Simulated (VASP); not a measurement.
Input of a VASP 6.6.1 run:

INCAR

```
PREC = Accurate
ENCUT = 400
EDIFF = 1E-6
ISMEAR = 0
SIGMA = 0.02
LREAL = False
LASPH = True
NELM = 120
ALGO = Normal
ISIF = 2
LWAVE = False
LCHARG = False
LDIPOL = True
IDIPOL = 3
DIPOL = 0.5 0.5 0.500
GGA = PE
IVDW = 12
NBANDS = 20
GGA_COMPAT = False
NELMDL = -8
```

KPOINTS

```
regular mesh
0
Gamma
  12 12 1
```

POSCAR

```
TiCl2
1.0
    3.1092688405      0.0000000000      0.0000000000
   -1.5546344202      2.6927058030      0.0000000000
    0.0000000000      0.0000000000     32.0000000000
Ti Cl
1 2
Direct
    0.0000000000      0.0000000000      0.5000000000
    0.3333333333      0.6666666667      0.5508102961
    0.3333333333      0.6666666667      0.4491897039
```

Potentials or basis: VASP PAW PBE potentials, release 64 (Ti_sv, Cl).

Command:

```bash
$ cat potpaw_PBE.64/Ti_sv/POTCAR potpaw_PBE.64/Cl/POTCAR > POTCAR
$ mpirun -np 1 vasp_std > vasp.out
```

Question: What does it give for the largest force?

Answer: 0.030 eV/Å.

Question: Predict the dispersion energy per atom.

Answer: -0.268 eV.

Question: Predict the band gap on the k mesh.

Answer: 0.81 eV (least direct gap 1.44 eV).

Forces in eV/Å, atoms in the order of the input:
```
Ti   0.000  0.000  0.000
Cl   0.000  0.000  0.030
Cl   0.000  0.000 -0.030
```

Caveat: the cell differs from its parent crystal (biaxial strain -0.040, then relaxed in part).

Timing: the PBE+D3(BJ) single point behind this (3 atoms in its input) took 2.7 min on one MPI rank of Intel Xeon (Emerald Rapids). The host was shared with other jobs, which can slow a run.
